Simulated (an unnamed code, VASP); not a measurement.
**One calculation of Tl, two programs**

```
Tl
1.0
     3.45600    0.00000    0.00000
    -1.72800    2.99298    0.00000
     0.00000    0.00000    5.52500
Tl
2
Direct
  0.33333 0.66667 0.25000
  0.66667 0.33333 0.75000
```

Alike in both runs: task electric field gradients; functional PBEsol; k mesh 11 × 11 × 6; occupations fermi-dirac, width 0.05 eV; no spin polarisation.

|  | VASP | unnamed code |
| --- | --- | --- |
| version | VASP 6.6.1 | unnamed code |
| potentials or method | VASP PAW PBE potentials, release 64 (Tl_d) | PAW with the unnamed code's default frozen-core files, scalar-relativistic |
| plane-wave cutoff (eV) | 520 | 420 |
| valence electrons in the cell | 26 | 26 |

|  | VASP | unnamed code | unnamed code less VASP |
| --- | --- | --- | --- |
| pressure (GPa) | -0.1 | 0.0 | +0.06 |
| traceless stress, the component that is largest in VASP (GPa) | 0.06 | 0.07 | +0.008 |
| size of Vzz on the site where it differs most (V/Å²) | 22.7 | 23.3 | +0.62 |

VASP's potentials were made for PBE, not for PBEsol.

Spin-orbit coupling is off throughout.

Time and hardware:

|  | VASP | unnamed code |
| --- | --- | --- |
| wall time | not given | 7.3 s |
| run on | 1 core | 1 thread |
| processor | virtual AMD Turin | Arm Neoverse V1 |
| launch command | `mpirun -np 1 vasp_std > vasp.out` | `dft run input.yaml --threads 1 --pin off --max-ram 2048MiB --backend cpu --events-out ev --progress --plain --runs-dir out` |

Each run was timed once on a host shared with other jobs, which can slow it. A time includes anything else that the run computed. The unnamed code was a development build. These times show the scale of the cost.
